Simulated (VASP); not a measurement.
# Mg15GaO16 (a cell with a defect) in VASP: a series of runs, part 2 of 2

VASP 6.6.1. Earlier steps stand in the parts before.

## (4) Relaxation of the atoms, PBEsol

Contents of INCAR:

```
PREC = Accurate
ENCUT = 520
EDIFF = 1E-7
ISMEAR = -1
SIGMA = 0.05
LREAL = Auto
LASPH = True
NELM = 120
ALGO = Normal
ISIF = 2
LWAVE = False
LCHARG = False
GGA = PS
IBRION = 2
NSW = 100
EDIFFG = -0.03
ISYM = -1
GGA_COMPAT = False
NELMIN = 4
```

Contents of KPOINTS:

```
explicit points
1
Reciprocal
  0.25000000   0.25000000   0.25000000 1
```

Contents of POSCAR:

```
Mg15GaO16
1.0
    8.4288080000      0.0000000000      0.0000000000
    0.0000000000      8.4288080000      0.0000000000
    0.0000000000      0.0000000000      8.4288080000
O Mg Ga
32 30 2
Direct
    0.2484230000      0.9976700000      0.0017830000
    0.2533520000      0.9973530000      0.5003920000
    0.2489370000      0.5012310000      0.9987530000
    0.2508160000      0.5018090000      0.5024370000
    0.7490480000      0.0003380000      0.9992450000
    0.7510150000      0.0007030000      0.4967710000
    0.7513440000      0.5026890000      0.0023280000
    0.7484880000      0.4994990000      0.5028300000
    0.9961120000      0.2493830000      0.0005370000
    0.9984350000      0.2452570000      0.4982800000
    0.9960500000      0.7494380000      0.0022490000
    0.0018910000      0.7512220000      0.5008080000
    0.5010550000      0.2439140000      0.0013920000
    0.5007020000      0.2503720000      0.4990310000
    0.4992110000      0.7547850000      0.9988200000
    0.5015990000      0.7537110000      0.4992920000
    0.0011220000      0.0056100000      0.2523080000
    0.0006400000      0.0001570000      0.7545940000
    0.9984710000      0.4993680000      0.2504420000
    0.0053430000      0.5017990000      0.7511290000
    0.5016950000      0.9960060000      0.2518130000
    0.4985120000      0.9980340000      0.7497950000
    0.4985440000      0.4988770000      0.2489900000
    0.4963410000      0.5030210000      0.7466490000
    0.2497430000      0.2517090000      0.2522850000
    0.2500720000      0.2492030000      0.7477570000
    0.2460340000      0.7509670000      0.2485670000
    0.2542380000      0.7494460000      0.7512570000
    0.7499680000      0.2487780000      0.2475500000
    0.7484150000      0.2527850000      0.7485080000
    0.7495230000      0.7477910000      0.2529020000
    0.7531490000      0.7459310000      0.7486340000
    0.0000120000      0.9980040000      0.0003880000
    0.9954400000      0.9985110000      0.4989530000
    0.9969590000      0.5006780000      0.9987900000
    0.0011650000      0.5053780000      0.5012040000
    0.4981470000      0.9989180000      0.0012160000
    0.5008330000      0.0008700000      0.4963940000
    0.5042130000      0.5001690000      0.0013910000
    0.2513540000      0.2471030000      0.0022590000
    0.2507190000      0.7479750000      0.0021640000
    0.2512660000      0.7509450000      0.4983360000
    0.7487090000      0.2487610000      0.9975160000
    0.7508180000      0.2501020000      0.4980640000
    0.7500930000      0.7508090000      0.9984460000
    0.7524050000      0.7500610000      0.4996780000
    0.2467290000      0.0003110000      0.2480330000
    0.2496470000      0.0005930000      0.7503770000
    0.2511490000      0.5038010000      0.2484120000
    0.2475840000      0.5009290000      0.7546020000
    0.7518790000      0.0014860000      0.2470250000
    0.7541360000      0.9962410000      0.7514560000
    0.7500390000      0.5068190000      0.2504770000
    0.7503210000      0.4988140000      0.7505490000
    0.9992950000      0.2516640000      0.2504210000
    0.0008430000      0.2481250000      0.7500640000
    0.9976300000      0.7487340000      0.2499210000
    0.9961730000      0.7478780000      0.7478270000
    0.5096510000      0.2475050000      0.2488370000
    0.4953440000      0.2503010000      0.7479490000
    0.4995360000      0.7475540000      0.2517650000
    0.5019140000      0.7433880000      0.7498320000
    0.4974400000      0.4965980000      0.4942520000
    0.2465190000      0.2491620000      0.4991160000
```

Started as:

```
$ cat potpaw_PBE.64/O/POTCAR potpaw_PBE.64/Mg/POTCAR potpaw_PBE.64/Ga_d/POTCAR > POTCAR
$ mpirun -np 1 vasp_std > vasp.out
```

Run time: 56 min. Hardware: 1 thread of AMD EPYC 9R45 (Zen 5), shared host; peak memory 0.66 GiB.

The run converged. Its results:

- Free energy: -395.0850 eV
- Energy gained by relaxing: 15.6 meV/atom
- Ionic steps: 28
- Pressure after relaxing: 2.9 GPa
- Largest force after relaxing: 0.022 eV/Å
- Band gap on the k mesh: 1.59 eV

Forces in eV/Å, atoms in the order of the input:
```
O   -0.001  0.005  0.002
O    0.001 -0.006 -0.001
O    0.015  0.015 -0.006
O    0.003 -0.021  0.003
O    0.014  0.005 -0.001
O    0.002 -0.011  0.003
O   -0.009 -0.002  0.001
O    0.008  0.008  0.002
O    0.001  0.002 -0.004
O   -0.004 -0.006  0.001
O    0.001  0.018 -0.002
O   -0.011 -0.002  0.000
O    0.014  0.009  0.005
O   -0.020  0.002  0.001
O   -0.003 -0.001  0.003
O    0.011  0.004 -0.002
O    0.009  0.006  0.005
O    0.009  0.007  0.001
O   -0.008 -0.015  0.000
O    0.004  0.001  0.002
O   -0.009 -0.005  0.002
O   -0.004  0.003  0.004
O   -0.005 -0.006  0.003
O   -0.002  0.001 -0.005
O    0.004  0.005  0.006
O    0.008  0.004 -0.008
O    0.007 -0.001 -0.005
O    0.007  0.001  0.005
O   -0.001  0.004 -0.001
O    0.004  0.010  0.008
O   -0.007 -0.013  0.005
O   -0.004 -0.004 -0.008
Mg   0.017  0.014  0.001
Mg   0.001  0.001 -0.006
Mg  -0.007  0.011 -0.007
Mg  -0.016 -0.005 -0.002
Mg   0.011 -0.004  0.003
Mg  -0.009 -0.018  0.002
Mg   0.003  0.004  0.002
Mg   0.001  0.001 -0.007
Mg  -0.001  0.003 -0.003
Mg   0.000 -0.020 -0.001
Mg   0.007  0.001  0.002
Mg  -0.018  0.000  0.000
Mg   0.005  0.005 -0.002
Mg   0.006  0.011 -0.004
Mg  -0.002  0.008  0.002
Mg   0.004 -0.005 -0.009
Mg  -0.002  0.000 -0.007
Mg  -0.006  0.007  0.009
Mg   0.002  0.004 -0.002
Mg  -0.002 -0.002  0.004
Mg  -0.007 -0.001  0.007
Mg  -0.008 -0.007 -0.002
Mg   0.003  0.003  0.005
Mg   0.002  0.006 -0.006
Mg  -0.003 -0.004 -0.005
Mg  -0.002 -0.002 -0.007
Mg   0.013 -0.006 -0.002
Mg  -0.001 -0.003  0.004
Mg  -0.003 -0.007  0.010
Mg  -0.010 -0.007 -0.005
Ga  -0.013 -0.007  0.005
Ga   0.002  0.006  0.001
```

Stress tensor (GPa, compression positive):
```
 2.86  0.14 -0.18
 0.14  2.86 -0.18
-0.18 -0.18  2.87
```

Step by step:
```csv
step,energy change (eV),largest force (eV/Å),pressure (GPa)
1,0.0000,1.0043,3.36
2,-0.4654,0.5221,2.97
3,-0.4977,0.4646,2.90
4,-0.5906,0.2668,2.79
5,-0.5972,0.1989,2.76
6,-0.6134,0.1647,2.75
7,-0.6201,0.1565,2.72
8,-0.6332,0.1686,2.70
9,-0.6520,0.2933,2.64
10,-0.6601,0.3167,2.62
11,-0.6825,0.3582,2.58
12,-0.7002,0.4088,2.53
13,-0.7266,0.4513,2.52
14,-0.7359,0.5243,2.52
15,-0.7681,0.4510,2.53
16,-0.8247,0.3860,2.60
17,-0.8300,0.4103,2.64
18,-0.8593,0.3751,2.68
19,-0.8935,0.2816,2.79
20,-0.9191,0.2198,2.80
21,-0.9407,0.2775,2.84
22,-0.9646,0.1863,2.85
23,-0.9730,0.1264,2.86
24,-0.9857,0.0830,2.86
25,-0.9891,0.1847,2.86
26,-0.9947,0.0597,2.86
27,-0.9947,0.0624,2.86
28,-0.9967,0.0220,2.87
```

Levels at points of the mesh, in eV from the valence-band top:
| k point | band 135 | band 136 | band 137 | band 138 | band 139 | band 140 | band 141 | band 142 | band 143 | band 144 |
| --- | --- | --- | --- | --- | --- | --- | --- | --- | --- | --- |
| (0.25, 0.25, 0.25) | -4.05 | -4.03 | -3.79 | -3.78 | 0.00 | 1.59 | 2.63 | 2.97 | 3.29 | 3.39 |

Caveat: the PAW data sets were made with another functional, which shifts forces and pressure a little.

## (5) Summary

```tsv
task	level	cell	grid for exact exchange (PRECFOCK)	share of exact exchange	screening parameter	gap on the mesh (eV)	pressure (GPa)	largest force (eV/Å)
single point	PBEsol	as given, atomic positions A	-	-	-	0.86	2.3	0.06
single point	HSE06	as given, atomic positions A	Fast	0.25	0.2079 1/Å	1.69	1.0	0.44
relaxation of the atoms	PBEsol	atoms relaxed, atomic positions B	-	-	-	1.59	2.9	0.02
```

Alike in all rows: potentials or basis VASP PAW PBE potentials, release 64 (O, Mg, Ga_d); no spin polarisation; k mesh 1 × 1 × 1, shifted; cutoff (eV) 520; smearing fermi-dirac 0.05 eV.

Caveats: the PAW data sets were made with another functional, which shifts forces and pressure a little.

Absolute energies hang on the potentials; compare differences alone.
